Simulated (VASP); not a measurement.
# CSO in VASP: notebook

Runs on CSO. Level: PBEsol. Tasks: single point.

Program: VASP 6.6.1. These are calculated values, not measurements. Logs are shortened: lines on timing, memory, paths and dates and some standing lists are left out, and cuts for length are marked.

## 1. The cell of the first run

The cell holds a disordered packing, 36 atoms: a = 9.271 Å, b = 9.271 Å, c = 9.271 Å, α = 90.00°, β = 90.00°, γ = 90.00°.

## 2. Single point, PBEsol

The input, INCAR:

```
SYSTEM = CSO
PREC = Accurate
ENCUT = 1000
EDIFF = 1E-6
ISMEAR = -1
SIGMA = 0.05
LREAL = Auto
LASPH = .True.
NELM = 120
ALGO = Normal
ISIF = 2
LWAVE = .False.
LCHARG = .False.
GGA = PS
NBANDS = 120
GGA_COMPAT = .False.
```

The input, KPOINTS:

```
regular mesh
0
Gamma
  1 1 1
  0 0 0
```

The input, POSCAR:

```
CSO
1.0
    9.2707840000      0.0000000000      0.0000000000
    0.0000000000      9.2707840000      0.0000000000
    0.0000000000      0.0000000000      9.2707840000
O C S
12 12 12
Direct
    0.0539652310      0.3591605629      0.2459662527
    0.8279558665     -0.0138931076      0.3409959719
    0.4307942025      0.1825196229      0.6647118518
    0.6128823625      0.8210093127      0.5901874103
    0.1614102971      1.0450680331      0.3913261273
    0.5728965317      0.6911821050      0.0696704831
    0.3908191583      0.5330617130      0.5582591505
    0.6210585858      0.4836807761      0.7542727778
    0.0843833704      0.2117080929      0.9068596572
    0.6147915861      0.4694748578      0.2819179047
   -0.0669306932      0.7526224319      0.1870391975
    0.7113529988      0.2482314333      0.4989437786
    0.0438689975      0.3829125994      0.3695480339
    0.8148825385      0.0488200351      0.2333783205
    0.4563152372      0.1719811399      0.7857587880
    0.7248685764      0.7673461058      0.6002836438
    0.1775577988      0.9730676499      0.4952763434
    0.5279380902      0.7744760314      0.1526515988
    0.3445879011      0.5472676313      0.6772458511
    0.7097457993      0.4654730387      0.8441680876
    0.0903914922      0.0944364576      0.9484742606
    0.5212719874      0.3842824943      0.2858873640
    0.0411076345      0.7168002188      0.2279742468
    0.7401962984      0.1822931049      0.6034009637
    0.0696920562      0.3820604600      0.5395120844
    0.7868266589      0.1157183686      0.0832399935
    0.4729049884      0.1674615653      0.9464355981
    0.8840568392      0.7058949923      0.6122998875
    0.1922059666      0.8659893273      0.6292779553
    0.4446333773      0.8788684970      0.2505936930
    0.2795448583      0.5580218458      0.8318498198
    0.8363046750      0.4612662748      0.9549246320
    0.1055466291     -0.0667688946      0.9886758229
    0.4105154429      0.2665362498      0.2785956398
    0.1879236966      0.6642372425      0.2854666876
    0.7813902255      0.0817514463      0.7306501802
```

Potentials or basis: VASP PAW PBE potentials, release 64 (O_h, C_h, S).

The run is started by

```console
> cat potpaw_PBE.64/O_h/POTCAR potpaw_PBE.64/C_h/POTCAR potpaw_PBE.64/S/POTCAR > POTCAR
> mpirun -np 1 vasp_gam > vasp.out
```

OUTCAR:

```text
SYSTEM = CSO
   PREC = Accurate
   ENCUT = 1000
   EDIFF = 1E-6
   ISMEAR = -1
   LREAL = Auto
   LASPH = .True.
   NELM = 120
   ISIF = 2
   GGA = PS

 ion  position               nearest neighbor table
   1  0.054  0.359  0.246-  13 1.17
   2  0.828  0.986  0.341-  14 1.16
   3  0.431  0.183  0.665-  15 1.15
   4  0.613  0.821  0.590-  16 1.16
   5  0.161  0.045  0.391-  17 1.18
   6  0.573  0.691  0.070-  18 1.17
   7  0.391  0.533  0.558-  19 1.19
   8  0.621  0.484  0.754-  20 1.18
   9  0.084  0.212  0.907-  21 1.15
  10  0.615  0.469  0.282-  22 1.17
  11  0.933  0.753  0.187-  23 1.12
  12  0.711  0.248  0.499-  24 1.18
  13  0.044  0.383  0.370-   1 1.17  25 1.59
  14  0.815  0.049  0.233-   2 1.16  26 1.55
  15  0.456  0.172  0.786-   3 1.15  27 1.50
  16  0.725  0.767  0.600-   4 1.16  28 1.59
  17  0.178  0.973  0.495-   5 1.18  29 1.60
  18  0.528  0.774  0.153-   6 1.17  30 1.54
  19  0.345  0.547  0.677-   7 1.19  31 1.56
  20  0.710  0.465  0.844-   8 1.18  32 1.56
  21  0.090  0.094  0.948-   9 1.15  33 1.55
  22  0.521  0.384  0.286-  10 1.17  34 1.50
  23  0.041  0.717  0.228-  11 1.12  35 1.54
  24  0.740  0.182  0.603-  12 1.18  36 1.55
  25  0.070  0.382  0.540-  13 1.59
  26  0.787  0.116  0.083-  14 1.55
  27  0.473  0.167  0.946-  15 1.50
  28  0.884  0.706  0.612-  16 1.59
  29  0.192  0.866  0.629-  17 1.60
  30  0.445  0.879  0.251-  18 1.54
  31  0.280  0.558  0.832-  19 1.56
  32  0.836  0.461  0.955-  20 1.56
  33  0.106  0.933  0.989-  21 1.55
  34  0.411  0.267  0.279-  22 1.50
  35  0.188  0.664  0.285-  23 1.54
  36  0.781  0.082  0.731-  24 1.55

  LATTYP: Found a simple cubic cell.
 ALAT       =     9.2707840000

  Lattice vectors:

 A1 = (   9.2707840000,   0.0000000000,   0.0000000000)
 A2 = (   0.0000000000,   9.2707840000,   0.0000000000)
 A3 = (   0.0000000000,   0.0000000000,   9.2707840000)

Analysis of symmetry for initial positions (statically):
=====================================================================
 Subroutine PRICEL returns:
 Original cell was already a primitive cell.

 Routine SETGRP: Setting up the symmetry group for a
 simple cubic supercell.

 Subroutine GETGRP returns: Found  1 space group operations
 (whereof  1 operations were pure point group operations)
 out of a pool of 48 trial point group operations.

The static configuration has the point symmetry C_1 .

Analysis of symmetry for dynamics (positions and initial velocities):
=====================================================================
 Subroutine PRICEL returns:
 Original cell was already a primitive cell.

 Routine SETGRP: Setting up the symmetry group for a
 simple cubic supercell.

 Subroutine GETGRP returns: Found  1 space group operations
 (whereof  1 operations were pure point group operations)
 out of a pool of 48 trial point group operations.

The dynamic configuration has the point symmetry C_1 .

 Subroutine INISYM returns: Found  1 space group operations
 (whereof  1 operations are pure point group operations),
 and found     1 'primitive' translations

----------------------------------------------------------------------------------------

                                     Primitive cell

  volume of cell :     796.8001

  direct lattice vectors                    reciprocal lattice vectors
     9.270784000  0.000000000  0.000000000     0.107865743  0.000000000  0.000000000
     0.000000000  9.270784000  0.000000000     0.000000000  0.107865743  0.000000000
     0.000000000  0.000000000  9.270784000     0.000000000  0.000000000  0.107865743

  length of vectors
     9.270784000  9.270784000  9.270784000     0.107865743  0.107865743  0.107865743

  position of ions in fractional coordinates (direct lattice)
     0.053965231  0.359160563  0.245966253
     0.827955866  0.986106892  0.340995972
     0.430794203  0.182519623  0.664711852
     0.612882363  0.821009313  0.590187410
     0.161410297  0.045068033  0.391326127
     0.572896532  0.691182105  0.069670483
[... 28 lines left out ...]
     0.187923697  0.664237243  0.285466688
     0.781390225  0.081751446  0.730650180

  ion indices of the primitive-cell ions
   primitive index   ion index
                 1           1
                 2           2
                 3           3
                 4           4
                 5           5
                 6           6
[... 28 lines left out ...]
                35          35
                36          36

----------------------------------------------------------------------------------------

 KPOINTS: regular mesh

Automatic generation of k-mesh.
 Grid dimensions read from file:
 generate k-points for:    1    1    1

 Generating k-lattice:

  Cartesian coordinates                     Fractional coordinates (reciprocal lattice)
     0.107865743  0.000000000  0.000000000     1.000000000  0.000000000  0.000000000
     0.000000000  0.107865743  0.000000000     0.000000000  1.000000000  0.000000000
     0.000000000  0.000000000  0.107865743     0.000000000  0.000000000  1.000000000

  Length of vectors
     0.107865743  0.107865743  0.107865743

  Shift w.r.t. Gamma in fractional coordinates (k-lattice)
     0.000000000  0.000000000  0.000000000

 Subroutine IBZKPT returns following result:
 ===========================================

 Found      1 irreducible k-points:

 Following reciprocal coordinates:
            Coordinates               Weight
  0.000000  0.000000  0.000000      1.000000
   k-points           NKPTS =      1   k-points in BZ     NKDIM =      1   number of bands    NBANDS=    120
   number of dos      NEDOS =    301   number of ions     NIONS =     36
   total plane-waves  NPLWV = 884736
   dimension x,y,z NGX =    96 NGY =   96 NGZ =   96
   dimension x,y,z NGXF=   192 NGYF=  192 NGZF=  192
   ions per type =              12  12  12
   NGX,Y,Z   is equivalent  to a cutoff of  17.21, 17.21, 17.21 a.u.
   NGXF,Y,Z  is equivalent  to a cutoff of  34.43, 34.43, 34.43 a.u.
 SYSTEM =  CSO
   PREC   = accura    normal or accurate (medium, high low for compatibility)
   ISTART =      0    job   : 0-new  1-cont  2-samecut
   ICHARG =      2    charge: 1-file 2-atom 10-const
   ISPIN  =      1    spin polarized calculation?
   LNONCOLLINEAR =      F non collinear calculations
   LSORBIT =      F    spin-orbit coupling
   LASPH  =      T    aspherical Exc in radial PAW
   ENCUT  = 1000.0 eV  73.50 Ry    8.57 a.u.  23.90 23.90 23.90*2*pi/ulx,y,z
   NELM   =    120;   NELMIN=  2; NELMDL= -5     # of ELM steps
   EDIFF  = 0.1E-05   stopping-criterion for ELM
   LREAL  =      T    real-space projection
   EDIFFG = 0.1E-04   stopping-criterion for IOM
   NSW    =      0    number of steps for IOM
   IBRION =     -1    ionic relax: 0-MD 1-quasi-New 2-CG
   NFREE  =      0    steps in history (QN), initial steepest desc. (CG)
   ISIF   =      2    stress and relaxation
   ISYM   =      2    0-nonsym 1-usesym 2-fastsym
   POTIM  = 0.5000    time-step for ionic-motion
   TEBEG  =    0.0;   TEEND  =   0.0 temperature during run
   PSTRESS=    0.0 pullay stress
   NELECT =     192.0000    total number of electrons
   NUPDOWN=      -1.0000    fix difference up-down
   EMIN   =  10.00;   EMAX   =-10.00  energy-range for DOS
   EFERMI =   0.00;   METHOD = LEGACY
   ISMEAR =    -1;   SIGMA  =   0.05  broadening in eV -4-tet -1-fermi 0-gaus
   EFERMI_NEDOS =   21; number of points for ismear=-14 and -15
   IALGO  =     38    algorithm
   IMIX   =      4    mixing-type and parameters
     AMIX     =   0.40;   BMIX     =  1.00
     AMIX_MAG =   1.60;   BMIX_MAG =  1.00
  volume/ion in A,a.u.               =      22.13       149.36
  Fermi-wavevector in a.u.,A,eV,Ry     =   1.018729  1.925119 14.120253  1.037809
  Thomas-Fermi vector in A             =   2.152203
   LORBIT       =      0    0 simple, 1 ext, 2 COOP (PROOUT), +10 PAW based schemes
   GGA     = PS    functional components
   LHFCALC =     F    Hartree Fock is set to
   AEXX    =    0.0000 exact exchange contribution
   IVDW    =     0    specifies the selected vdW correction
   LEPSILON=     F    determine dielectric tensor
   LRPA    =     F    only Hartree local field effects (RPA)
 non-spin polarized calculation
  energy-cutoff  :     1000.00
  volume of cell :      796.80
 maximum number of plane-waves:     28682
 NGX is ok and might be reduce to    96
   NGX = 47   NGY = 47   NGZ = 47

 number of electron     191.9999999 magnetization

 Free energy of the ion-electron system (eV)
  ---------------------------------------------------
  ext. energy  EPLUGINS =         0.00000000
  ---------------------------------------------------
  free energy    TOTEN  =      -246.66876345 eV

  energy without entropy =     -246.66876345  energy(sigma->0) =     -246.66876345

 E-fermi :  -0.1004     XC(G=0):  -7.3389

 val. band max:       -1.3221819709   @ k =   0.0000   0.0000   0.0000
 cond. band min:       2.7432300314   @ k =   0.0000   0.0000   0.0000
 fundamental gap:      4.0654120023
 Fermi energy:        -0.1004434344

 k-point     1 :       0.0000    0.0000    0.0000
  band No.  band energies     occupation
      1     -23.7641      2.00000
      2     -23.1968      2.00000
      3     -23.0781      2.00000
      4     -23.0258      2.00000
      5     -23.0025      2.00000
      6     -22.9588      2.00000
[... 100 lines left out ...]
    107       3.4024      0.00000
    108       3.4609      0.00000
 [bands above 108 left out]

------------------------ aborting loop because EDIFF is reached ----------------------------------------

  FORCE on cell =-STRESS in cart. coord.  units (eV):
  Direction    XX          YY          ZZ          XY          YZ          ZX
  --------------------------------------------------------------------------------------
  -------------------------------------------------------------------------------------
  Total       12.1949396      9.1551567      5.5927796      1.0692721      0.2997386      1.8987021
  in kB       24.5211508     18.4088635     11.2457623      2.1500543      0.6027036      3.8178426
  external PRESSURE =      18.0585922 kB  Pullay stress =       0.0000000 kB

 VOLUME and BASIS-vectors are now :
 -----------------------------------------------------------------------------
  energy-cutoff  :     1000.00
  volume of cell :      796.80
      direct lattice vectors                 reciprocal lattice vectors
     9.270784000  0.000000000  0.000000000     0.107865743  0.000000000  0.000000000
     0.000000000  9.270784000  0.000000000     0.000000000  0.107865743  0.000000000
     0.000000000  0.000000000  9.270784000     0.000000000  0.000000000  0.107865743

 POSITION                                       TOTAL-FORCE (eV/Angst)
 -----------------------------------------------------------------------------------
      0.50030      3.32970      2.28030        -0.841455      0.454220      0.089093
      7.67580      9.14198      3.16130         0.266944      0.028830      0.810625
      3.99380      1.69210      6.16240        -0.157343      0.018824     -2.086527
      5.68190      7.61140      5.47150        -1.100291      0.213391     -0.081075
      1.49640      0.41782      3.62790         0.278411     -0.619418      1.207201
      5.31120      6.40780      0.64590         0.451579      0.047344     -0.015040
[... 28 lines left out ...]
      1.74220      6.15800      2.64650         0.792283     -0.185197      0.292852
      7.24410      0.75790      6.77370         0.248872      0.082697      0.298918
 -----------------------------------------------------------------------------------
    total drift:                                0.007977     -0.017811     -0.042202

  FREE ENERGIE OF THE ION-ELECTRON SYSTEM (eV)
  ---------------------------------------------------
  free  energy   TOTEN  =      -246.6687634516 eV

  energy  without entropy=     -246.6687634514  energy(sigma->0) =     -246.66876345
```

Wall time 7.5 min (1 thread of Intel Xeon Platinum 8259CL at 2.50GHz (Skylake/Cascade Lake), shared host); peak memory 1.5 GiB.

Results:

```yaml
Free_energy: -246.6688 eV
Pressure: 1.8 GPa
Largest_force: 5.325 eV/Å
Band_gap_on_the_k_mesh: 4.07 eV
```

Forces on the atoms (eV/Å):
```
O   -0.841  0.454  0.089
O    0.267  0.029  0.811
O   -0.157  0.019 -2.087
O   -1.100  0.213 -0.081
O    0.278 -0.619  1.207
O    0.452  0.047 -0.015
O   -0.803  0.478  2.155
O    0.743 -0.597  1.022
O   -0.116  1.278 -0.171
O   -0.464 -0.036  0.320
O   -4.786  1.458 -1.822
O    0.209 -0.210  0.971
C    1.429 -1.161  1.213
C   -0.355 -0.490 -0.218
C   -0.701  0.216 -1.270
C    2.110 -0.633  0.069
C   -0.197 -0.611  0.121
C   -0.203 -0.726 -0.969
C    0.695 -0.472 -2.134
C   -0.156  0.876 -0.763
C    0.382 -0.790 -0.257
C    2.816  2.187 -0.331
C    3.712 -1.544  1.613
C   -0.118  0.190 -1.403
S   -0.801  0.317 -1.248
S   -0.081  0.547 -0.199
S    0.468 -0.233  3.278
S   -1.276  0.248 -0.081
S    0.085  1.383 -1.323
S    0.034  0.962  0.811
S    0.018  0.051 -0.055
S   -0.396 -0.259 -0.177
S    0.182 -0.367  0.195
S   -2.371 -2.104  0.138
S    0.792 -0.185  0.293
S    0.249  0.083  0.299
```

Levels at points of the mesh, in eV from the valence-band top:
| k point | band 93 | band 94 | band 95 | band 96 | band 97 | band 98 | band 99 | band 100 |
| --- | --- | --- | --- | --- | --- | --- | --- | --- |
| (0.00, 0.00, 0.00) | -0.23 | -0.05 | -0.04 | 0.00 | 4.07 | 4.22 | 4.34 | 4.40 |

Caveat: the k points lie up to 0.68 Å⁻¹ apart; the PAW data sets were made with another functional, which shifts forces and pressure a little.

(Continued in part 2 of 2.)
